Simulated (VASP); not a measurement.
# FePt (P4/mmm) in VASP: further runs

FePt is run at these levels: PBE+U, PBE; tasks: single point, electric field gradients.

Program: VASP 6.6.1. These are calculated values, not measurements. Logs are shortened: lines on timing, memory, paths and dates and some standing lists are left out, and cuts for length are marked.

### 1 The cell of the first run

The structure is tetragonal, space group P4/mmm (No. 123). The conventional cell has a = 2.775 Å, b = 2.775 Å, c = 3.773 Å, α = 90.00°, β = 90.00°, γ = 90.00°. Within 3.6 Å of Fe (site symmetry 4/mmm) lie 8 Pt at 2.72 Å and 4 Fe at 2.78 Å. Pt (site symmetry 4/mmm) has 8 Fe at 2.72 Å and 4 Pt at 2.78 Å within 3.6 Å.

### 2 Single point, PBE+U, collinear spin, ferromagnetic start

INCAR

```
  PREC = Accurate
  ENCUT = 520
  EDIFF = 1E-6
  ISMEAR = -1
  SIGMA = 0.05
  LREAL = F
  LASPH = T
  NELM = 150
  ALGO = Normal
  ISIF = 2
  LWAVE = F
  LCHARG = F
  ISPIN = 2
  MAGMOM = 3 0
  LORBIT = 11
  LMAXMIX = 4
  LDAU = T
  LDAUTYPE = 2
  LDAUL = -1 2
  LDAUU = 0 4
  LDAUJ = 0 0
  LDAUPRINT = 1
  GGA = PE
  NBANDS = 20
```

KPOINTS

```
Automatic mesh
0
Gamma
  12 12 9
  0.5 0.5 0.5
```

POSCAR

```
FePt
1.0
    2.7750333174      0.0000000000      0.0000000000
    0.0000000000      2.7750333174      0.0000000000
    0.0000000000      0.0000000000      3.7725674430
Fe Pt
1 1
Direct
    0.5000000000      0.5000000000      0.5000000000
    0.0000000000      0.0000000000      0.0000000000
```

Potentials or basis: VASP PAW PBE potentials, release 64 (Fe, Pt).

Launch:

```console
cat potpaw_PBE.64/Fe/POTCAR potpaw_PBE.64/Pt/POTCAR > POTCAR
mpirun -np 1 vasp_std > vasp.out
```

OUTCAR:

```text
PREC = Accurate
   ENCUT = 520
   EDIFF = 1E-6
   ISMEAR = -1
   LREAL = F
   LASPH = T
   NELM = 150
   ISIF = 2
   ISPIN = 2
   LORBIT = 11
   GGA = PE

 ion  position               nearest neighbor table
   1  0.500  0.500  0.500-   2 2.72   2 2.72   2 2.72   2 2.72   2 2.72   2 2.72   2 2.72   2 2.72

   2  0.000  0.000  0.000-   1 2.72   1 2.72   1 2.72   1 2.72   1 2.72   1 2.72   1 2.72   1 2.72

  LATTYP: Found a simple tetragonal cell.
 ALAT       =     2.7750333174
 C/A-ratio  =     1.3594674411

  Lattice vectors:

 A1 = (   2.7750333174,   0.0000000000,   0.0000000000)
 A2 = (   0.0000000000,   2.7750333174,   0.0000000000)
 A3 = (   0.0000000000,   0.0000000000,   3.7725674430)

Analysis of symmetry for initial positions (statically):
=====================================================================
 Subroutine PRICEL returns:
 Original cell was already a primitive cell.

 Routine SETGRP: Setting up the symmetry group for a
 simple tetragonal supercell.

 Subroutine GETGRP returns: Found 16 space group operations
 (whereof 16 operations were pure point group operations)
 out of a pool of 16 trial point group operations.

The static configuration has the point symmetry D_4h.

Analysis of symmetry for dynamics (positions and initial velocities):
=====================================================================
 Subroutine PRICEL returns:
 Original cell was already a primitive cell.

 Routine SETGRP: Setting up the symmetry group for a
 simple tetragonal supercell.

 Subroutine GETGRP returns: Found 16 space group operations
 (whereof 16 operations were pure point group operations)
 out of a pool of 16 trial point group operations.

The dynamic configuration has the point symmetry D_4h.

Analysis of structural, dynamic, and magnetic symmetry:
[... 173 lines left out ...]
 occupancies and eigenvectors

  o =  0.6934  v =  0.0000  0.0000  0.0000  0.0000  0.0000  0.0000 -0.0000  0.0000 -0.0000  1.0000      0.0000  0.0000  0.0000  0.0000  0.0000  0.0000  0.0000  0.0000  0.0000  0.0000
  o =  0.7812  v =  0.0000  0.0000  0.0000  0.0000  0.0000  0.0000  0.0000  1.0000 -0.0000 -0.0000      0.0000  0.0000  0.0000  0.0000  0.0000  0.0000  0.0000  0.0000  0.0000  0.0000
  o =  0.8161  v =  0.0000  0.0000  0.0000  0.0000  0.0000  0.0000 -0.9924  0.0000 -0.1234 -0.0000      0.0000  0.0000  0.0000  0.0000  0.0000  0.0000  0.0000  0.0000  0.0000  0.0000
  o =  0.8161  v =  0.0000  0.0000  0.0000  0.0000  0.0000  0.0000  0.1234 -0.0000 -0.9924 -0.0000      0.0000  0.0000  0.0000  0.0000  0.0000  0.0000  0.0000  0.0000  0.0000  0.0000
  o =  0.8683  v =  0.0000  0.0000  0.0000  0.0000  0.0000  1.0000  0.0000  0.0000  0.0000  0.0000      0.0000  0.0000  0.0000  0.0000  0.0000  0.0000  0.0000  0.0000  0.0000  0.0000
  o =  0.8762  v =  0.0000  0.0000 -0.0000  0.0000 -1.0000  0.0000  0.0000  0.0000  0.0000  0.0000      0.0000  0.0000  0.0000  0.0000  0.0000  0.0000  0.0000  0.0000  0.0000  0.0000
  o =  0.8909  v =  0.0000 -0.1380 -0.0000  0.9904 -0.0000  0.0000  0.0000  0.0000  0.0000  0.0000      0.0000  0.0000  0.0000  0.0000  0.0000  0.0000  0.0000  0.0000  0.0000  0.0000
  o =  0.8909  v =  0.0000 -0.9904  0.0000 -0.1380 -0.0000  0.0000  0.0000  0.0000  0.0000  0.0000      0.0000  0.0000  0.0000  0.0000  0.0000  0.0000  0.0000  0.0000  0.0000  0.0000
  o =  0.8993  v =  0.0000  0.0000  1.0000  0.0000 -0.0000  0.0000  0.0000  0.0000  0.0000  0.0000      0.0000  0.0000  0.0000  0.0000  0.0000  0.0000  0.0000  0.0000  0.0000  0.0000
  o =  0.9148  v =  1.0000  0.0000  0.0000  0.0000  0.0000  0.0000  0.0000  0.0000  0.0000  0.0000      0.0000  0.0000  0.0000  0.0000  0.0000  0.0000  0.0000  0.0000  0.0000  0.0000

 number of electron      17.9999998 magnetization       3.4555499

 Free energy of the ion-electron system (eV)
  ---------------------------------------------------
  ext. energy  EPLUGINS =         0.00000000
  ---------------------------------------------------
  free energy    TOTEN  =       -11.97797760 eV

  energy without entropy =      -11.96650534  energy(sigma->0) =      -11.97224147

 E-fermi :   7.6245     XC(G=0): -12.7175

 val. band max:        7.6222069868   @ k =   0.2917   0.2083   0.1667
 cond. band min:       7.6247293781   @ k =   0.3750   0.3750   0.2778
 fundamental gap:      0.0025223913
 Fermi energy:         7.6244771267

 spin component 1

 k-point     1 :       0.0417    0.0417    0.0556
  band No.  band energies     occupation
      1      -0.9953      1.00000
      2       1.2976      1.00000
      3       1.3466      1.00000
      4       3.8973      1.00000
      5       3.9672      1.00000
      6       4.6521      1.00000
[... 1097 lines left out ...]
     19      29.7866      0.00000
     20      31.1465      0.00000

 [... further k-points ...]

------------------------ aborting loop because EDIFF is reached ----------------------------------------

  FORCE on cell =-STRESS in cart. coord.  units (eV):
  Direction    XX          YY          ZZ          XY          YZ          ZX
  --------------------------------------------------------------------------------------
  -------------------------------------------------------------------------------------
  Total       -1.9922827     -1.9922827     -1.7944671      0.0000000      0.0000000     -0.0000000
  in kB     -109.8722794   -109.8722794    -98.9629569      0.0000000      0.0000000     -0.0000000
  external PRESSURE =    -106.2358386 kB  Pullay stress =       0.0000000 kB

 VOLUME and BASIS-vectors are now :
 -----------------------------------------------------------------------------
  energy-cutoff  :      520.00
  volume of cell :       29.05
      direct lattice vectors                 reciprocal lattice vectors
     2.775033317  0.000000000  0.000000000     0.360356034  0.000000000  0.000000000
     0.000000000  2.775033317  0.000000000     0.000000000  0.360356034  0.000000000
     0.000000000  0.000000000  3.772567443     0.000000000  0.000000000  0.265071471

 POSITION                                       TOTAL-FORCE (eV/Angst)
 -----------------------------------------------------------------------------------
      1.38752      1.38752      1.88628         0.000000      0.000000      0.000000
      0.00000      0.00000      0.00000         0.000000      0.000000      0.000000
 -----------------------------------------------------------------------------------
    total drift:                                0.000000      0.000000     -0.000000

  FREE ENERGIE OF THE ION-ELECTRON SYSTEM (eV)
  ---------------------------------------------------
  free  energy   TOTEN  =       -11.9779776016 eV

  energy  without entropy=      -11.9665053360  energy(sigma->0) =      -11.97224147

 total charge

# of ion       s       p       d       tot
------------------------------------------
    1        0.388   0.389   6.057   6.835
    2        0.660   0.546   8.387   9.592
--------------------------------------------------
tot          1.048   0.935  14.444  16.428

 magnetization (x)

# of ion       s       p       d       tot
------------------------------------------
    1        0.005  -0.013   3.077   3.070
    2       -0.029  -0.067   0.497   0.402
--------------------------------------------------
tot         -0.024  -0.079   3.575   3.472
```

OSZICAR:

```text
N       E                     dE             d eps       ncg     rms          rms(c)
DAV:   1     0.101182129551E+03    0.10118E+03   -0.79710E+03  8584   0.962E+02
DAV:   2    -0.947321606098E+01   -0.11066E+03   -0.97519E+02  8624   0.217E+02
DAV:   3    -0.136414341912E+02   -0.41682E+01   -0.40266E+01  9880   0.490E+01
DAV:   4    -0.136908741089E+02   -0.49440E-01   -0.49407E-01  9372   0.457E+00
DAV:   5    -0.136921491645E+02   -0.12751E-02   -0.12750E-02  9948   0.818E-01    0.187E+01
DAV:   6    -0.175444032841E+02   -0.38523E+01   -0.22893E+01  9472   0.767E+01    0.368E+01
DAV:   7    -0.119798431348E+02    0.55646E+01   -0.11783E+01 10764   0.769E+01    0.792E+00
DAV:   8    -0.120390984712E+02   -0.59255E-01   -0.53904E-01 10280   0.827E+00    0.341E+00
DAV:   9    -0.119919837881E+02    0.47115E-01   -0.66046E-02 12036   0.389E+00    0.171E+00
DAV:  10    -0.119767394315E+02    0.15244E-01   -0.55474E-02 12644   0.366E+00    0.638E-01
DAV:  11    -0.119772216900E+02   -0.48226E-03   -0.35563E-03 10072   0.705E-01    0.254E-01
DAV:  12    -0.119777858982E+02   -0.56421E-03   -0.56311E-04  9892   0.275E-01    0.106E-01
DAV:  13    -0.119779519608E+02   -0.16606E-03   -0.11605E-04 10148   0.130E-01    0.675E-02
DAV:  14    -0.119779756265E+02   -0.23666E-04   -0.53047E-05 10284   0.950E-02    0.249E-02
DAV:  15    -0.119779766543E+02   -0.10277E-05   -0.72544E-06 10620   0.253E-02    0.102E-02
DAV:  16    -0.119779776016E+02   -0.94736E-06   -0.35222E-06  6756   0.250E-02
   1 F= -.11977978E+02 E0= -.11972241E+02  d E =-.114723E-01  mag=     3.4554
```

stdout:

```text
POSCAR found type information on POSCAR FePt
 POSCAR found :  2 types and       2 ions
 scaLAPACK will be used
 LDA part: xc-table for (Slater+PW92), standard interpolation
 POSCAR, INCAR and KPOINTS ok, starting setup
 FFT: planning ... GRIDC
 FFT: planning ... GRID_SOFT
 FFT: planning ... GRID
 WAVECAR not read
 entering main loop
```

It took 62 s on 1 thread of Intel Xeon 8481C, shared host; peak memory 0.23 GiB.

What came out:

```
Free energy                                           : -11.9780 eV
Pressure                                              : -10.6 GPa
Net moment                                            : 3.46 μB per cell
Site moments                                          : Fe +3.07; Pt +0.40 μB
Valence electrons inside the program's atomic spheres : Fe 6.83; Pt 9.59
```

Stress tensor (GPa, compression positive):
```
-10.99   0.00   0.00
  0.00 -10.99   0.00
  0.00   0.00  -9.90
```

Eigenvalues of the final occupation matrices:
| site | spin | trace | eigenvalues |
| --- | --- | --- | --- |
| site 2 d | 1 | 4.47 | 0.88 0.89 0.89 0.90 0.91 |
| site 2 d | 2 | 3.98 | 0.69 0.78 0.82 0.82 0.87 |

Caveat: the cell stands under tension; spin-orbit coupling is left out, which moves the levels of the heavy elements; the U is typed as a test and isn't derived for this compound. The state reached can hang on the start; a lower one may exist.

[end of part 1 of 3]
